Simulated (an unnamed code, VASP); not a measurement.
## Yb: VASP beside the unnamed code

```
Yb
1.0
     3.41935    0.00000    0.00000
    -1.70968    2.96124    0.00000
     0.00000    0.00000    5.61008
Yb
2
Cartesian
  0.0000 1.9742 1.4025
  1.7097 0.9871 4.2076
```

Alike in both runs: task single point; functional PBEsol; k mesh 12 × 12 × 6; occupations fermi-dirac, width 0.1 eV; no spin polarisation.

```csv
,VASP,unnamed code
version,VASP 6.6.1,unnamed code
potentials or method,"VASP PAW PBE potentials, release 64 (Yb)","plane waves (420 eV) with PAW, scalar-relativistic"
plane-wave cutoff (eV),520,420
valence electrons in the cell,48,48
```

VASP gave:

```
pressure (GPa) : 4.1
```

Q: What did the unnamed code give for the same quantities?

A: Pressure (GPa): 3.4.

VASP's potentials were made for PBE, not for PBEsol, and the unnamed code warns of the same on its side. The functional is the same, so the differences come from potentials, cutoffs and numerics.

Neither program's run includes spin-orbit coupling.

Run times:

|  | VASP | unnamed code |
| --- | --- | --- |
| wall time | not given | 6.1 s |
| run on | 1 core | 2 threads |
| processor | Intel Xeon 8259CL | Arm Neoverse V1 |
| launch command | `mpirun -np 1 vasp_std > vasp.out` | not recorded |

Each run was timed once on a host shared with other jobs, which can slow it. A time includes anything else that the run computed. The unnamed code was a development build.
